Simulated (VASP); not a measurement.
# CoO (rocksalt type) (Fm-3m) in VASP: notebook

CoO (rocksalt type) is run at these levels: PBE; tasks: electric field gradients.

Everything below comes from runs of VASP 6.6.1. Logs are shortened: lines on timing, memory, paths and dates and some standing lists are left out, and cuts for length are marked.

**1. The cell of the first run**

The structure is cubic, space group Fm-3m (No. 225). The conventional cell has a = 4.219 Å, b = 4.219 Å, c = 4.219 Å, α = 90.00°, β = 90.00°, γ = 90.00°. Within 2.8 Å of Co (site symmetry m-3m) lie 6 O at 2.11 Å. O (site symmetry m-3m) has 6 Co at 2.11 Å within 2.8 Å.

**2. Electric field gradients, PBE, collinear spin, ferromagnetic start (volume scaled by 0.98)**

INCAR reads:

```
  PREC = Accurate
  ENCUT = 520
  EDIFF = 1E-8
  ISMEAR = -1
  SIGMA = 0.08
  LREAL = False
  LASPH = True
  NELM = 150
  ALGO = Normal
  ISIF = 2
  LWAVE = False
  LCHARG = False
  ISPIN = 2
  MAGMOM = 2 0
  LORBIT = 11
  LMAXMIX = 4
  GGA = PE
  LEFG = True
  NBANDS = 18
```

KPOINTS reads:

```
Automatic mesh
0
Gamma
  13 13 13
```

POSCAR reads:

```
CoO
1.0
    0.0000000000      2.1095233564      2.1095233564
    2.1095233564      0.0000000000      2.1095233564
    2.1095233564      2.1095233564      0.0000000000
Co O
1 1
Direct
    0.0000000000      0.0000000000      0.0000000000
    0.5000000000      0.5000000000      0.5000000000
```

Potentials or basis: VASP PAW PBE potentials, release 64 (Co, O).

Launch:

```bash
$ cat potpaw_PBE.64/Co/POTCAR potpaw_PBE.64/O/POTCAR > POTCAR
$ mpirun -np 1 vasp_std > vasp.out
```

OUTCAR:

```text
PREC = Accurate
   ENCUT = 520
   EDIFF = 1E-8
   ISMEAR = -1
   LREAL = False
   LASPH = True
   NELM = 150
   ISIF = 2
   ISPIN = 2
   LORBIT = 11
   GGA = PE

 ion  position               nearest neighbor table
   1  0.000  0.000  0.000-   2 2.11   2 2.11   2 2.11   2 2.11   2 2.11   2 2.11
   2  0.500  0.500  0.500-   1 2.11   1 2.11   1 2.11   1 2.11   1 2.11   1 2.11

  LATTYP: Found a face centered cubic cell.
 ALAT       =     4.2190467128

  Lattice vectors:

 A1 = (   0.0000000000,   2.1095233564,   2.1095233564)
 A2 = (   2.1095233564,   0.0000000000,   2.1095233564)
 A3 = (   2.1095233564,   2.1095233564,   0.0000000000)

Analysis of symmetry for initial positions (statically):
=====================================================================
 Subroutine PRICEL returns:
 Original cell was already a primitive cell.

 Routine SETGRP: Setting up the symmetry group for a
 face centered cubic supercell.

 Subroutine GETGRP returns: Found 48 space group operations
 (whereof 48 operations were pure point group operations)
 out of a pool of 48 trial point group operations.

The static configuration has the point symmetry O_h .

Analysis of symmetry for dynamics (positions and initial velocities):
=====================================================================
 Subroutine PRICEL returns:
 Original cell was already a primitive cell.

 Routine SETGRP: Setting up the symmetry group for a
 face centered cubic supercell.

 Subroutine GETGRP returns: Found 48 space group operations
 (whereof 48 operations were pure point group operations)
 out of a pool of 48 trial point group operations.

The dynamic configuration has the point symmetry O_h .

Analysis of structural, dynamic, and magnetic symmetry:
=====================================================================
 Subroutine PRICEL returns:
 Original cell was already a primitive cell.

 Routine SETGRP: Setting up the symmetry group for a
 face centered cubic supercell.

 Subroutine GETGRP returns: Found 48 space group operations
 (whereof 48 operations were pure point group operations)
 out of a pool of 48 trial point group operations.

The overall configuration has the point symmetry O_h .
[... 153 lines left out ...]

 spin component 1

 k-point     1 :       0.0000    0.0000    0.0000
  band No.  band energies     occupation
      1     -12.1459      1.00000
      2       5.0698      1.00000
      3       5.0698      1.00000
      4       5.0698      1.00000
      5       5.1057      1.00000
      6       5.1058      1.00000
[... 493 lines left out ...]
     17      35.5154      0.00000
     18      37.0471      0.00000

 [... further k-points ...]

 spin component 2

 k-point     1 :       0.0000    0.0000    0.0000
  band No.  band energies     occupation
      1     -11.6969      1.00000
      2       5.5704      1.00000
      3       5.5704      1.00000
      4       5.5704      1.00000
      5       7.1566      1.00000
      6       7.1567      1.00000
[... 493 lines left out ...]
     17      35.8867      0.00000
     18      37.5306      0.00000

 [... further k-points ...]
[... 5 lines left out ...]
  --------------------------------------------------------------------------------------
  -------------------------------------------------------------------------------------
  Total        0.3153188      0.3153188      0.3153188     -0.0000000     -0.0000000     -0.0000000
  in kB       26.9077508     26.9077508     26.9077508     -0.0000000     -0.0000000     -0.0000000
  external PRESSURE =      26.9077508 kB  Pullay stress =       0.0000000 kB

 VOLUME and BASIS-vectors are now :
 -----------------------------------------------------------------------------
  energy-cutoff  :      520.00
  volume of cell :       18.78
      direct lattice vectors                 reciprocal lattice vectors
     0.000000000  2.109523356  2.109523356    -0.237020367  0.237020367  0.237020367
     2.109523356  0.000000000  2.109523356     0.237020367 -0.237020367  0.237020367
     2.109523356  2.109523356  0.000000000     0.237020367  0.237020367 -0.237020367

 POSITION                                       TOTAL-FORCE (eV/Angst)
 -----------------------------------------------------------------------------------
      0.00000      0.00000      0.00000         0.000000      0.000000      0.000000
      2.10952      2.10952      2.10952        -0.000000      0.000000      0.000000
 -----------------------------------------------------------------------------------
    total drift:                                0.000000     -0.000000     -0.000000

  FREE ENERGIE OF THE ION-ELECTRON SYSTEM (eV)
  ---------------------------------------------------
  free  energy   TOTEN  =       -13.0869797324 eV

  energy  without entropy=      -13.0037199550  energy(sigma->0) =      -13.04534984

 Electric field gradients (V/A^2)
---------------------------------------------------------------------
 ion       V_xx      V_yy      V_zz      V_xy      V_xz      V_yz
---------------------------------------------------------------------
   1      -0.000    -0.000     0.000     0.001     0.001     0.001
   2       0.000    -0.000     0.000    -0.002    -0.002    -0.002
---------------------------------------------------------------------

 Electric field gradients after diagonalization (V/A^2)
 (convention: |V_zz| > |V_xx| > |V_yy|)
----------------------------------------------------------------------
 ion       V_xx      V_yy      V_zz     asymmetry (V_yy - V_xx)/ V_zz
----------------------------------------------------------------------
   1      -0.001    -0.001     0.003       0.000
   2       0.002     0.002    -0.004       0.000
----------------------------------------------------------------------

           NMR quadrupolar parameters

 Cq : quadrupolar parameter    Cq=e*Q*V_zz/h
 eta: asymmetry parameters     (V_yy - V_xx)/ V_zz
 Q  : nuclear electric quadrupole moment in mb (millibarn)
----------------------------------------------------------------------
 ion       Cq(MHz)       eta       Q (mb)
----------------------------------------------------------------------
   1       0.000       0.000       1.000
   2      -0.000       0.000       1.000
----------------------------------------------------------------------

 total charge

# of ion       s       p       d       tot
------------------------------------------
    1        0.301   0.374   7.173   7.849
    2        1.557   3.434   0.000   4.990
--------------------------------------------------
tot          1.858   3.808   7.173  12.839

 magnetization (x)

# of ion       s       p       d       tot
------------------------------------------
    1        0.021   0.018   2.425   2.464
    2        0.029   0.234   0.000   0.263
--------------------------------------------------
tot          0.050   0.252   2.425   2.727
```

stdout:

```text
POSCAR found type information on POSCAR CoO
 POSCAR found :  2 types and       2 ions
 scaLAPACK will be used
 LDA part: xc-table for (Slater+PW92), standard interpolation
 POSCAR, INCAR and KPOINTS ok, starting setup
 FFT: planning ... GRIDC
 FFT: planning ... GRID_SOFT
 FFT: planning ... GRID
 WAVECAR not read
 entering main loop
ion   1

ion   2
```

Run time: 41 s. Hardware: 1 thread of Intel Xeon 6975P-C (Granite Rapids), shared host; peak memory 0.17 GiB.

What came out:

```
Free energy                                           : -13.0870 eV
Pressure                                              : 2.7 GPa
Net moment                                            : 2.77 μB per cell
Site moments                                          : Co +2.46; O +0.26 μB
Valence electrons inside the program's atomic spheres : Co 7.85; O 4.99
```

Levels at points of the mesh, in eV from the Fermi level:
Spin up:
```tsv
k point	band 6	band 7	band 8	band 9	band 10	band 11	band 12	band 13
(0.00, 0.00, 0.00)	-3.21	-3.03	-3.03	-3.03	1.16	16.95	18.38	18.38
```
Spin down:
| k point | band 3 | band 4 | band 5 | band 6 | band 7 | band 8 | band 9 | band 10 |
| --- | --- | --- | --- | --- | --- | --- | --- | --- |
| (0.00, 0.00, 0.00) | -2.75 | -2.75 | -1.16 | -1.16 | -1.16 | 0.03 | 0.03 | 1.67 |

Caveat: the cell differs from its parent crystal (volume scaled by 0.98); without QUAD_EFG the Cq values of the log hold for a quadrupole moment of 1 mb, not for the nuclei; a cell with one magnetic atom can't hold antiferromagnetic order, which such compounds often take; semilocal functionals often make such compounds metallic where correlation or magnetic order opens a gap, which also shifts bond lengths.

**3. Electric field gradients, PBE, collinear spin, ferromagnetic start**

This run uses another cell than the first one, of 9.58 Å³/atom, 1.020 times its volume.

INCAR reads:

```
SYSTEM = CoO
  PREC = Accurate
  ENCUT = 520
  EDIFF = 1E-8
  ISMEAR = -1
  SIGMA = 0.08
  LREAL = .FALSE.
  LASPH = .TRUE.
  NELM = 150
  ALGO = Normal
  ISIF = 2
  LWAVE = .FALSE.
  LCHARG = .FALSE.
  ISPIN = 2
  MAGMOM = 2 0
  LORBIT = 11
  LMAXMIX = 4
  GGA = PE
  LEFG = .TRUE.
  NBANDS = 18
```

KPOINTS reads:

```
regular mesh
0
G
  13 13 13
  0 0 0
```

POSCAR reads:

```
CoO
1.0
    0.0000000000      2.1237773250      2.1237773250
    2.1237773250      0.0000000000      2.1237773250
    2.1237773250      2.1237773250      0.0000000000
Co O
1 1
Direct
    0.0000000000      0.0000000000      0.0000000000
    0.5000000000      0.5000000000      0.5000000000
```

Potentials or basis: VASP PAW PBE potentials, release 64 (Co, O).

Launch:

```bash
$ cat potpaw_PBE.64/Co/POTCAR potpaw_PBE.64/O/POTCAR > POTCAR
$ mpirun -np 1 vasp_std > vasp.out
```

OUTCAR:

```text
SYSTEM = CoO
   PREC = Accurate
   ENCUT = 520
   EDIFF = 1E-8
   ISMEAR = -1
   LREAL = .FALSE.
   LASPH = .TRUE.
   NELM = 150
   ISIF = 2
   ISPIN = 2
   LORBIT = 11
   GGA = PE

 ion  position               nearest neighbor table
   1  0.000  0.000  0.000-   2 2.12   2 2.12   2 2.12   2 2.12   2 2.12   2 2.12
   2  0.500  0.500  0.500-   1 2.12   1 2.12   1 2.12   1 2.12   1 2.12   1 2.12

  LATTYP: Found a face centered cubic cell.
 ALAT       =     4.2475546500

  Lattice vectors:

 A1 = (   0.0000000000,   2.1237773250,   2.1237773250)
 A2 = (   2.1237773250,   0.0000000000,   2.1237773250)
 A3 = (   2.1237773250,   2.1237773250,   0.0000000000)

Analysis of symmetry for initial positions (statically):
=====================================================================
 Subroutine PRICEL returns:
 Original cell was already a primitive cell.

 Routine SETGRP: Setting up the symmetry group for a
 face centered cubic supercell.

 Subroutine GETGRP returns: Found 48 space group operations
 (whereof 48 operations were pure point group operations)
 out of a pool of 48 trial point group operations.
[... 1223 lines left out ...]
    total drift:                                0.000000     -0.000000     -0.000000

  FREE ENERGIE OF THE ION-ELECTRON SYSTEM (eV)
  ---------------------------------------------------
  free  energy   TOTEN  =       -13.0899441249 eV

  energy  without entropy=      -13.0071357722  energy(sigma->0) =      -13.04853995

 Electric field gradients (V/A^2)
---------------------------------------------------------------------
 ion       V_xx      V_yy      V_zz      V_xy      V_xz      V_yz
---------------------------------------------------------------------
   1      -0.000    -0.000     0.000     0.002     0.002     0.002
   2       0.000     0.000     0.000    -0.002    -0.002    -0.002
---------------------------------------------------------------------

 Electric field gradients after diagonalization (V/A^2)
 (convention: |V_zz| > |V_xx| > |V_yy|)
----------------------------------------------------------------------
 ion       V_xx      V_yy      V_zz     asymmetry (V_yy - V_xx)/ V_zz
----------------------------------------------------------------------
   1      -0.002    -0.002     0.003       0.000
   2       0.002     0.002    -0.004       0.000
----------------------------------------------------------------------

           NMR quadrupolar parameters

 Cq : quadrupolar parameter    Cq=e*Q*V_zz/h
 eta: asymmetry parameters     (V_yy - V_xx)/ V_zz
 Q  : nuclear electric quadrupole moment in mb (millibarn)
----------------------------------------------------------------------
 ion       Cq(MHz)       eta       Q (mb)
----------------------------------------------------------------------
   1       0.000       0.000       1.000
   2      -0.000       0.000       1.000
----------------------------------------------------------------------

 total charge

# of ion       s       p       d       tot
------------------------------------------
    1        0.296   0.361   7.154   7.811
    2        1.556   3.426   0.000   4.982
--------------------------------------------------
tot          1.852   3.787   7.154  12.793

 magnetization (x)

# of ion       s       p       d       tot
------------------------------------------
    1        0.021   0.018   2.475   2.514
    2        0.029   0.251   0.000   0.279
--------------------------------------------------
tot          0.049   0.268   2.475   2.793
```

stdout:

```text
POSCAR found type information on POSCAR CoO
 POSCAR found :  2 types and       2 ions
 scaLAPACK will be used
 LDA part: xc-table for (Slater+PW92), standard interpolation
 POSCAR, INCAR and KPOINTS ok, starting setup
 FFT: planning ... GRIDC
 FFT: planning ... GRID_SOFT
 FFT: planning ... GRID
 WAVECAR not read
 entering main loop
ion   1

ion   2
```

Run time: 40 s. Hardware: 1 thread of Intel Xeon 6975P-C (Granite Rapids), shared host; peak memory 0.17 GiB.

What came out:

| Item | Value |
| --- | --- |
| Free energy | -13.0899 eV |
| Pressure | -0.6 GPa |
| Net moment | 2.84 μB per cell |
| Site moments | Co +2.51; O +0.28 μB |
| Valence electrons inside the program's atomic spheres | Co 7.81; O 4.98 |

Caveat: without QUAD_EFG the Cq values of the log hold for a quadrupole moment of 1 mb, not for the nuclei; a cell with one magnetic atom can't hold antiferromagnetic order, which such compounds often take; semilocal functionals often make such compounds metallic where correlation or magnetic order opens a gap, which also shifts bond lengths. With open d or f shells a metallic result of PBE can be an artefact of self-interaction; +U or a hybrid may open a gap.
